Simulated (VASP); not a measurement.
Runs of VASP 6.6.1 on OsPd3. The structure is that of space group Pm-3m (No. 221), or close to it. The cells are those of the table. 

```tsv
task	cell	k mesh	cutoff (eV)	gap on the mesh (eV)	pressure (GPa)
relaxation of cell and atoms	relaxed from a = 3.798 Å, 4 atoms	4 × 4 × 4	600	none	-0.1
single point	a = 3.883 Å, 4 atoms	4 × 4 × 4	520	none	1.1
single point	a = 3.876 Å, 4 atoms	12 × 12 × 12	520	none	(a)
single point	a = 3.798 Å, 4 atoms	6 × 6 × 6	520	none	18.6
```

Alike in all rows: level r2SCAN; potentials or basis VASP PAW PBE potentials, release 64 (Pd, Os); no spin polarisation; smearing gaussian 0.1 eV.

Problem. Fill in the values left out.

Solution. (a) 0.7.

Caveats: some runs use coarse meshes; the PAW data sets were made with another functional, which shifts forces and pressure a little; spin-orbit coupling is left out, which moves the levels of the heavy elements; the cell stands under pressure (at least some runs).

A k mesh can miss the band edges, and the runs leave out spin-orbit coupling on Os, Pd.

A gap of «none» marks levels without a gap at the run's occupations.

Wall time of the runs with 4 atoms in the input: r2SCAN single point (3 runs), 42 s to 3.6 min each; r2SCAN cell relaxation, 2.2 min. They ran on one MPI rank of Intel Xeon 6975P-C (Granite Rapids). Launch command: `mpirun -np 1 vasp_std > vasp.out`. This isn't a like-for-like benchmark. The hosts were shared with other jobs, which can slow a run.
